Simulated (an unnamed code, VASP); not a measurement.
## One calculation of AlIn2Sb2As, two programs

```
Al In Sb As
1.0
     4.91480    0.00000    0.00000
    -2.45740    4.25634    0.00000
     0.00000    0.00000    7.12805
Al In Sb As
1 2 2 1
Cartesian
  0.0000 0.0000 0.0000
  0.0000 2.8376 2.5485
  2.4574 1.4188 4.5796
  0.0000 2.8376 6.1911
  2.4574 1.4188 0.9370
  0.0000 0.0000 3.5640
```

Change from the starting cell: species swapped into the LiCeCu2P2 type (P-3m1, No. 164).

Alike in both runs: functional PBE; k mesh 6 × 6 × 2; occupations gaussian, width 0.1 eV; no spin polarisation.

The unnamed code relaxed the structure, and its values are those at the end. VASP's run is a single point on that final structure, the one shown.

|  | VASP | unnamed code |
| --- | --- | --- |
| version | VASP 6.6.1 | unnamed code |
| potentials or method | VASP PAW PBE potentials, release 64 (Al, In_d, Sb, As) | scalar-relativistic, plane waves, PAW |
| plane-wave cutoff (eV) | 520 | 420 |
| valence electrons in the cell | 44 | 74 |

|  | VASP | unnamed code | unnamed code less VASP |
| --- | --- | --- | --- |
| gap on the k mesh at the Fermi level (eV) | none | none | - |
| pressure (GPa) | 0.0 | 0.0 | 0.00 |
| rms of the force components (eV/Å) | 0.008 | 0.009 | +0.0011 |

A gap of «none» marks a metal or a gap that the smearing closes. VASP's potentials hold 44 valence electrons a cell and the unnamed code's 74, so a difference there can come from the potentials and not from the codes.

The k mesh is coarse, so the values compare programs but aren't converged. Spin-orbit coupling is off throughout.

Run times:

|  | unnamed code | VASP |
| --- | --- | --- |
| wall time | 60 s | not given |
| run on | 1 thread | 1 core |
| processor | Arm Neoverse V2 | Intel Xeon 6975P-C (Granite Rapids) |
| launch command | `dft run input.yaml --threads 1 --pin off --max-ram 2560MiB --backend cpu --events-out ev --progress --plain --runs-dir out` | `mpirun -np 1 vasp_std > vasp.out` |

Each time is that of a single run on a host shared with other jobs, which can slow it. The unnamed code's time covers its whole relaxation, of 11 steps. The unnamed code was a development build.
